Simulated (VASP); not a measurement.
Input of a VASP 6.6.1 run:

The input POSCAR:

```
NbH2
1.0
    0.0000000000      2.2436034500      2.2436034500
    2.2436034500      0.0000000000      2.2436034500
    2.2436034500      2.2436034500      0.0000000000
Nb H
1 2
Direct
    0.0000000000      0.0000000000      0.0000000000
    0.2500000000      0.2500000000      0.2500000000
    0.7500000000      0.7500000000      0.7500000000
```

The input INCAR.step1:

```
ALGO = Normal
EDIFF = 1E-4
ENCUT = 520
GGA = PE
ISMEAR = -1
LASPH = True
LCHARG = False
LREAL = False
LWAVE = True
NBANDS = 14
NELM = 100
PREC = Accurate
SIGMA = 0.1
```

INCAR.step2

```
ALGO = Normal
EDIFF = 1E-7
ENCUT = 520
ISIF = 2
ISMEAR = -1
ISTART = 1
LASPH = True
LCHARG = False
LMIXTAU = True
LREAL = False
LWAVE = False
METAGGA = R2SCAN
NBANDS = 14
NELM = 100
PREC = Accurate
SIGMA = 0.1
```

KPOINTS

```
k-points
0
Gamma
  13 13 13
```

Potentials or basis: VASP PAW PBE potentials, release 64 (Nb_sv, H).

Run with:

```bash
$ cat potpaw_PBE.64/Nb_sv/POTCAR potpaw_PBE.64/H/POTCAR > POTCAR
$ cp INCAR.step1 INCAR
$ mpirun -np 1 vasp_std > vasp.out
$ cp INCAR.step2 INCAR
$ mpirun -np 1 vasp_std > vasp.out
```

**Question.** What does it give for the band gap on the k mesh?

**Answer.** Zero (an odd number of electrons rules out a gap without spin polarisation).

**Question.** What does it give for the pressure?

**Answer.** 7.8 GPa.

Caveat: the cell stands under pressure; the PAW data sets were made with another functional, which shifts forces and pressure a little; an odd number of electrons without spin polarisation forces a metal; a magnetic or distorted state may lie lower.

Time and hardware: the r2SCAN single point behind this (3 atoms in its input) took 36 s on one MPI rank of Intel Xeon 6975P-C (Granite Rapids). The host was shared with other jobs, which can slow a run.
